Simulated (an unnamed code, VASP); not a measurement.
**Te: VASP beside the unnamed code**

INCAR

```
SYSTEM = Te
PREC = Accurate
ENCUT = 500
EDIFF = 1E-6
ISMEAR = -1
SIGMA = 0.05
LREAL = .False.
LASPH = .True.
NELM = 120
ALGO = Normal
ISIF = 2
LWAVE = .False.
LCHARG = .True.
GGA = RP
LELF = .True.
LVHAR = .True.
NBANDS = 16
GGA_COMPAT = .False.
```

KPOINTS

```
regular mesh
0
Gamma
  5 5 5
  0 0 0
```

Contents of POSCAR:

```
Te
1.0
    6.5491427225      0.0000000000      0.0000000000
   -3.2745713612      5.6717239707      0.0000000000
    0.0000000000      0.0000000000      5.7800977719
Te
3
Direct
    0.1748769752      1.0000000000      0.3333333333
    1.0000000000      0.1748769752      0.6666666667
    0.8251230248      0.8251230248      0.0000000000
```

Input for the unnamed code:

```yaml
crystal:
  lattice:
    - [6.5491427225, 0.0, 0.0]
    - [-3.2745713612, 5.6717239707, 0.0]
    - [0.0, 0.0, 5.7800977719]
  atoms:
    - { symbol: Te, position: [0.1748769752, 1.0, 0.3333333333] }
    - { symbol: Te, position: [1.0, 0.1748769752, 0.6666666667] }
    - { symbol: Te, position: [0.8251230248, 0.8251230248, 0.0] }
hamiltonian:
  xc: rpbe
  pseudopotentials:
    kind: paw
    paw:
      Te: "pseudopotentials/Te.paw"
basis:
  ecutwfc: 420
  fft_grid_basis: typed
kpoints:
  mp_grid: { grid: [5, 5, 5], shift: [0, 0, 0] }
magnetization:
  spin_polarized: false
scf:
  occupations: { method: fermi_dirac, width: 0.05 }
output:
  stress: true
```

Alike in both runs: task single point; functional RPBE; k mesh 5 × 5 × 5; occupations fermi-dirac, width 0.05 eV; no spin polarisation.

|  | VASP | unnamed code |
| --- | --- | --- |
| version | VASP 6.6.1 | unnamed code |
| potentials or method | VASP PAW PBE potentials, release 64 (Te) | plane waves (420 eV) with PAW, scalar-relativistic |
| plane-wave cutoff (eV) | 500 | 420 |
| valence electrons in the cell | 18 | 48 |

The unnamed code gave:

```
pressure (GPa)                                                : 0.0
traceless stress, the component that is largest in VASP (GPa) : -0.04
```

Question: What did VASP give for the same quantities?

Answer: Pressure (GPa): 0.0; traceless stress, the component that is largest in VASP (GPa): -0.05.

VASP's potentials were made for PBE, not for RPBE. The functional is the same, so the differences come from potentials, cutoffs and numerics. VASP's potentials hold 18 valence electrons a cell and the unnamed code's 48, so a difference there can come from the potentials and not from the codes.

Neither program's run includes spin-orbit coupling.
